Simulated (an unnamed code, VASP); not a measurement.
# Rh3N2 in VASP and in the unnamed code

```
CELL_PARAMETERS angstrom
3.04360 0.00000 0.00000
-1.52180 2.63583 0.00000
0.00000 0.00000 9.31121
ATOMIC_POSITIONS crystal
Rh 0.00000 0.00000 0.00000
Rh 0.33333 0.66667 0.76653
Rh 0.66667 0.33333 0.23347
N 0.33333 0.66667 0.30870
N 0.66667 0.33333 0.69130
```

Alike in both runs: task relaxation of cell and atoms; functional PBE; k mesh 12 × 12 × 4; occupations gaussian, width 0.1 eV; no spin polarisation.

|  | VASP | unnamed code |
| --- | --- | --- |
| version | VASP 6.6.1 | unnamed code |
| potentials or method | VASP PAW PBE potentials, release 64 (Rh_pv, N) | scalar-relativistic, plane waves, PAW |
| plane-wave cutoff (eV) | 600 | 420 |
| valence electrons in the cell | 55 | 61 |

|  | VASP | unnamed code | unnamed code less VASP |
| --- | --- | --- | --- |
| gap on the k mesh at the Fermi level, each at its own relaxed structure (eV) | none | none | - |
| relaxed volume (Å³/atom) | 14.95 | 15.29 | +0.337 |
| relaxed length of the cell vector where the two differ most in proportion (Å) | 9.208 | 9.413 | +0.2044 |

A gap of «none» marks a metal or a gap that the smearing closes. VASP's potentials hold 55 valence electrons a cell and the unnamed code's 61, so a difference there can come from the potentials and not from the codes.

Run times:

|  | VASP | unnamed code |
| --- | --- | --- |
| wall time | not given | 81 s |
| run on | 1 core | 1 thread |
| processor | AMD EPYC 7R43 (Zen 3) | Intel Xeon Platinum 8375C (Ice Lake) |
| launch command | `mpirun -np 1 vasp_std > vasp.out` | `dft run input.yaml --threads 1 --pin off --max-ram 2560MiB --backend cpu --events-out ev --progress --plain --runs-dir out` |

Each time is that of a single run on a shared host, so it is rough. The unnamed code's time covers its whole relaxation, of 9 steps. The unnamed code was a development build.
